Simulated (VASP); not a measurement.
Here is a VASP 6.6.1 calculation.

Contents of INCAR:

```
PREC = Accurate
ENCUT = 500
EDIFF = 1E-6
ISMEAR = 1
SIGMA = 0.2
LREAL = F
LASPH = T
NELM = 120
ALGO = Normal
ISIF = 2
LWAVE = F
LCHARG = F
GGA = PE
NBANDS = 26
GGA_COMPAT = F
```

Contents of KPOINTS:

```
regular mesh
0
Gamma
  6 6 4
```

The input POSCAR:

```
TlAgS2
1.0
    4.1932489731      0.0000000000      0.0000000000
   -2.0966244865      3.6314601351      0.0000000000
    0.0000000000      0.0000000000      6.8102866418
Ag Tl S
1 1 2
Direct
    0.3333333333      0.6666666667     -0.0240895350
    0.6666666667      0.3333333333      0.5234695516
    0.3333333333      0.6666666667      0.3614458931
    0.6666666667      0.3333333333      0.8891740903
```

Potentials or basis: VASP PAW PBE potentials, release 64 (Ag, Tl_d, S).

Command:

```bash
$ cat potpaw_PBE.64/Ag/POTCAR potpaw_PBE.64/Tl_d/POTCAR potpaw_PBE.64/S/POTCAR > POTCAR
$ mpirun -np 1 vasp_std > vasp.out
```

(1) What does it give for the band gap on the k mesh?

(2) Estimate the largest force.

(3) What does it give for the pressure?

Results:

(1) zero (bands 18 and 19 overlap by 0.31 eV).

(2) 0.172 eV/Å.

(3) 1.4 GPa.

Caveat: spin-orbit coupling is left out, which moves the levels of the heavy elements.

Timing: the PBE single point behind this (4 atoms in its input) needed 62 s of wall time on one MPI rank of Intel Xeon (Emerald Rapids). The host was shared with other jobs.
